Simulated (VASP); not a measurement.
Set up this calculation in VASP 6.6.1, as the native input.

```yaml
Task: single point
Functional: PBEsol
Potentials_or_basis: VASP PAW PBE potentials, release 64 (Ni_sv_GW, O)
Cutoff: 700 eV
k_mesh: 12 × 12 × 6
Occupations: gaussian, width 0.05 eV
Spin: no spin polarisation
Dipole_correction: no
Further_INCAR_settings: ALGO = Normal; EDIFF = 1e-06; NBANDS = 22
```

The structure of NiO2 lies in POSCAR:

```
NiO2
1.0
    2.7304424938      0.0000000000      0.0000000000
   -1.3652212469      2.3646325632      0.0000000000
    0.0000000000      0.0000000000      5.1695467736
Ni O
1 2
Direct
    0.0000000000      0.0000000000      0.5000000000
    0.6666666667      0.3333333333      0.6625222406
    0.3333333333      0.6666666667      0.3374777594
```

This cell differs from its parent crystal: atoms shifted along a free coordinate, c/a of the conventional cell at fixed volume 1.8933.

One way to write it, as run:

INCAR

```
  PREC = Accurate
  ENCUT = 700
  EDIFF = 1E-6
  ISMEAR = 0
  SIGMA = 0.05
  LREAL = False
  LASPH = True
  NELM = 120
  ALGO = Normal
  ISIF = 2
  LWAVE = False
  LCHARG = False
  GGA = PS
  NBANDS = 22
  GGA_COMPAT = False
```

KPOINTS

```
regular mesh
0
Gamma
  12 12 6
```

Potentials or basis: VASP PAW PBE potentials, release 64 (Ni_sv_GW, O).

Command:

```console
$ cat potpaw_PBE.64/Ni_sv_GW/POTCAR potpaw_PBE.64/O/POTCAR > POTCAR
$ mpirun -np 1 vasp_std > vasp.out
```

It gave:

The pressure is 24.7 GPa and the largest force is 2.731 eV/Å. The band gap on the k mesh is 1.21 eV (least direct gap 1.65 eV).

Caveat: the stress differs along the axes, from 21 to 27 GPa; the PAW data sets were made with another functional, which shifts forces and pressure a little; the run has no spin polarisation.

Run time: 2.9 min on 1 thread of Intel(R) Xeon(R) Platinum 8259CL CPU @ 2.50GHz (Skylake/Cascade Lake) (shared host), peak memory 0.27 GiB.
